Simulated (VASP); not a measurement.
CoO: single point with PBE+U

The system is CoO.

```
Co O
1.0
     0.00000    2.31925    2.31925
     2.31925    0.00000    2.31925
     2.31925    2.31925    0.00000
Co O
1 1
Direct
  0.00000 0.00000 0.00000
  0.25000 0.25000 0.25000
```

- Program: VASP 6.6.1
- Task: single point
- Functional: PBE
- Potentials or basis: VASP PAW PBE potentials, release 64 (Co, O)
- Cutoff: 520 eV
- k mesh: 14 × 14 × 14
- Occupations: gaussian, width 0.02 eV
- Spin: no spin polarisation
- Hubbard terms: Co d U = 3.32 eV

| Quantity | Value |
| --- | --- |
| Pressure | -23.1 GPa |
| Band gap on the k mesh | zero (an odd number of electrons rules out a gap without spin polarisation) |

Levels at points of the mesh, in eV from the Fermi level:
| k point | band 3 | band 4 | band 5 | band 6 | band 7 | band 8 | band 9 | band 10 | band 11 | band 12 |
| --- | --- | --- | --- | --- | --- | --- | --- | --- | --- | --- |
| (0.00, 0.00, 0.00) | -5.18 | -5.18 | -1.99 | -1.99 | 0.37 | 1.20 | 1.20 | 1.20 | 13.99 | 13.99 |
| (0.50, 0.00, 0.00) | -5.01 | -5.01 | -1.74 | -1.74 | -0.89 | 0.44 | 0.44 | 5.72 | 6.92 | 13.42 |
| (0.50, 0.50, 0.00) | -4.66 | -4.66 | -1.71 | -1.53 | -1.37 | -0.27 | -0.27 | 5.56 | 9.50 | 10.89 |

Eigenvalues of the final occupation matrices:
| site | spin | trace | eigenvalues |
| --- | --- | --- | --- |
| site 1 d | 1 | 3.68 | 0.61 0.61 0.61 0.93 0.93 |
| site 1 d | 2 | 3.68 | 0.61 0.61 0.61 0.93 0.93 |

It took 23 s on 1 thread of AMD EPYC 9R45 96-Core Processor (Zen 5), on a shared host, peak memory 0.13 GiB.

Caveat: the cell stands under tension; an odd number of electrons without spin polarisation forces a metal; a magnetic or distorted state may lie lower; the run has no spin polarisation; U without spin polarisation on a metal has little footing. Spin polarisation is off, so any magnetic state and its effect on volume and gap are missing.
